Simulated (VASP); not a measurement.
Write the native input for VASP 6.6.1 that does the following.

* Task: single point
* Functional: LDA
* Potentials or basis: VASP PAW LDA potentials, release 64 (Rh_pv, N)
* Cutoff: 600 eV
* k mesh: 7 × 7 × 7
* Occupations: gaussian, width 0.05 eV
* Spin: collinear spin, ferromagnetic start
* Starting moments: [0.47, 0.0] μB
* Hubbard terms: Rh d U = 4.0 eV
* Dipole correction: no
* Further INCAR settings: ALGO = Normal; EDIFF = 1e-06; NBANDS = 21

The structure of RhN lies in POSCAR:

```
RhN
1.0
    0.0000000000      2.4310503900      2.4310503900
    2.4310503900      0.0000000000      2.4310503900
    2.4310503900      2.4310503900      0.0000000000
Rh N
1 1
Direct
    0.0000000000      0.0000000000      0.0000000000
    0.2500000000      0.2500000000      0.2500000000
```

One way to write it, as run:

INCAR

```
ALGO     = Normal         # electronic algorithm
EDIFF    = 1E-6           # SCF threshold, eV
ENCUT    = 600            # plane-wave cutoff, eV
GGA_COMPAT= False        
ISIF     = 2              # what is computed and relaxed
ISMEAR   = 0              # smearing method
ISPIN    = 2              # spin polarisation
LASPH    = True           # aspherical terms in the spheres
LCHARG   = False          # write CHGCAR
LDAU     = True           # DFT+U
LDAUJ    = 0 0          
LDAUL    = 2 -1           # shell
LDAUPRINT= 1            
LDAUTYPE = 2            
LDAUU    = 4 0            # U, eV
LMAXMIX  = 4              # l up to which the mixer works
LORBIT   = 11             # projections on sites
LREAL    = False          # projectors in reciprocal space
LWAVE    = False          # write WAVECAR
MAGMOM   = 0.47 0         # initial moments
NBANDS   = 21             # bands
NELM     = 200            # most SCF steps
PREC     = Accurate       # precision mode
SIGMA    = 0.05           # smearing width, eV
```

KPOINTS

```
k-points
0
Gamma
  7 7 7
```

Potentials or basis: VASP PAW LDA potentials, release 64 (Rh_pv, N).

Launch:

```console
$ cat potpaw_LDA.64/Rh_pv/POTCAR potpaw_LDA.64/N/POTCAR > POTCAR
$ mpirun -np 1 vasp_std > vasp.out
```

Results of the run:

```json
{
 "Pressure": "-37.0 GPa",
 "Net moment": "0.15 μB per cell",
 "Site moments": "Rh +0.14; N +0.01 μB",
 "Valence electrons inside the program's atomic spheres": "Rh 13.67; N 3.45"
}
```

Caveat: the cell stands under tension; a moment this small can come from the mesh or the smearing.

Wall time 26 s on 1 thread of Intel(R) Xeon(R) Processor (Emerald Rapids), with other jobs on the host, peak memory 0.16 GiB.
